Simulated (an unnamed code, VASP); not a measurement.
**Two plane-wave programs on Fe**

INCAR

```
PREC     = Accurate       # precision mode
ENCUT    = 520            # plane-wave cutoff, eV
EDIFF    = 1E-8           # SCF threshold, eV
ISMEAR   = -1             # smearing method
SIGMA    = 0.03           # smearing width, eV
LREAL    = False          # projectors in reciprocal space
LASPH    = True           # aspherical terms in the spheres
NELM     = 150            # most SCF steps
ALGO     = Normal         # electronic algorithm
ISIF     = 2              # what is computed and relaxed
LWAVE    = False          # write WAVECAR
LCHARG   = False          # write CHGCAR
ISPIN    = 2              # spin polarisation
MAGMOM   = 3              # initial moments
LORBIT   = 11             # projections on sites
LMAXMIX  = 4              # l up to which the mixer works
GGA      = PE             # functional
LEFG     = True         
NBANDS   = 14             # bands
```

The input KPOINTS:

```
Automatic mesh
0
Gamma
  25 25 25
```

POSCAR

```
Fe
1.0
    2.3678415350      0.0000000000      0.0000000000
    0.0000000000      2.3678415350      0.0000000000
    0.0000000000      0.0000000000      2.3678415350
Fe
1
Direct
    0.0000000000      0.0000000000      0.0000000000
```

Input for the unnamed code:

```yaml
crystal:
  lattice:
    - [2.367841535, 0.0, 0.0]
    - [0.0, 2.367841535, 0.0]
    - [0.0, 0.0, 2.367841535]
  atoms:
    - { symbol: Fe, position: [0.0, 0.0, 0.0], spin: 3.0 }
magnetization:
  spin_polarized: true
kpoints:
  mp_grid: { grid: [25, 25, 25] }
scf:
  occupations: { method: fermi_dirac, width: 0.03 }
hamiltonian:
  xc: pbe
  pseudopotentials: { kind: paw }
output:
  forces: true
  stress: true
  eigenvalues: true
  efg: { contact_densities: true }
```

Alike in both runs: task electric field gradients; functional PBE; k mesh 25 × 25 × 25; occupations fermi-dirac, width 0.03 eV; collinear spin.

```csv
,VASP,unnamed code
version,VASP 6.6.1,unnamed code
potentials or method,"VASP PAW PBE potentials, release 64 (Fe)","PAW with the unnamed code's default frozen-core files, scalar-relativistic"
plane-wave cutoff (eV),520,420
valence electrons in the cell,8,16
```

VASP gave:

| Property | Result |
| --- | --- |
| pressure (GPa) | 0.0 |
| net moment per atom (μB) | 2.40 |
| size of the moment on the site where the two differ most (μB) | 2.39 |

Question: What did the unnamed code give for the same quantities?

Answer: Pressure (GPa): 0.4; net moment per atom (μB): 2.39; size of the moment on the site where the two differ most (μB): 2.37.

Site moments also hang on the region over which each program counts them. The functional is the same, so the differences come from potentials, cutoffs and numerics. VASP's potentials hold 8 valence electrons a cell and the unnamed code's 16, so a difference there can come from the potentials and not from the codes.
